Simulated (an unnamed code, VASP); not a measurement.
# One calculation of AlNi3, two programs

Contents of INCAR:

```
ALGO = Fast
EDIFF = 1E-7
ENCUT = 520
GGA = PS
ISIF = 2
ISMEAR = 0
LASPH = T
LCHARG = F
LREAL = F
LWAVE = F
NBANDS = 24
NELM = 100
PREC = Accurate
SIGMA = 0.15
```

KPOINTS

```
k-points
0
Gamma
  14 14 14
```

File POSCAR:

```
AlNi3
1.0
    0.3559641857      3.0310457418      3.0310457418
    3.0310457418      0.3559641857      3.0310457418
    3.0310457418      3.0310457418      0.3559641857
Al Ni
1 3
Direct
    0.5000000000      0.5000000000      0.5000000000
    0.2500000000      0.2500000000      0.2500000000
    0.0000000000      0.0000000000      0.0000000000
    0.7500000000      0.7500000000      0.7500000000
```

Input for the unnamed code:

```yaml
crystal:
  lattice:
    - [0.3559641857, 3.0310457418, 3.0310457418]
    - [3.0310457418, 0.3559641857, 3.0310457418]
    - [3.0310457418, 3.0310457418, 0.3559641857]
  atoms:
    - { symbol: Al, position: [0.5, 0.5, 0.5] }
    - { symbol: Ni, position: [0.25, 0.25, 0.25] }
    - { symbol: Ni, position: [0.0, 0.0, 0.0] }
    - { symbol: Ni, position: [0.75, 0.75, 0.75] }
basis:
  ecutwfc: 520.0
kpoints:
  mp_grid: { grid: [14, 14, 14] }
hamiltonian:
  xc: pbesol
  pseudopotentials: { kind: paw, paw: { folder: soft_1 } }
scf:
  occupations: { method: gaussian, width: 0.15 }
output:
  forces: true
  stress: true
  eigenvalues: true
```

Alike in both runs: task single point; functional PBEsol; k mesh 14 × 14 × 14; occupations gaussian, width 0.15 eV; no spin polarisation.

|  | VASP | unnamed code |
| --- | --- | --- |
| version | VASP 6.6.1 | unnamed code |
| potentials or method | VASP PAW PBE potentials, release 64 (Al, Ni) | scalar-relativistic, plane waves, PAW |
| plane-wave cutoff (eV) | 520 | 520 |
| valence electrons in the cell | 33 | 57 |

```csv
,VASP,unnamed code,unnamed code less VASP
gap on the k mesh at the Fermi level (eV),none,none,-
pressure (GPa),-2.8,-2.9,-0.12
"traceless stress, the component that is largest in VASP (GPa)",-10.65,-10.74,-0.088
rms of the force components (eV/Å),0.031,0.035,+0.0037
```

VASP's potentials were made for PBE, not for PBEsol, and the unnamed code warns of the same on its side. Atom by atom the forces differ by 0.004 eV/Å (rms over components). A gap of «none» marks a metal or a gap that the smearing closes. The functional is the same, so the differences come from potentials, cutoffs and numerics. VASP's potentials hold 33 valence electrons a cell and the unnamed code's 57, so a difference there can come from the potentials and not from the codes.

Cost of the runs:

- unnamed code: 7.3 s of wall time on 4 threads of an AMD EPYC 7R43 (Zen 3), started by `dft run input.yaml --threads 4 --pin off --max-ram 8192MiB --backend cpu --events-out ev --progress --plain --runs-dir out`.

Each run was timed once on a host shared with other jobs, which can slow it. A run may also have computed things that aren't shown. The unnamed code was a development build. These times show the scale of the cost.
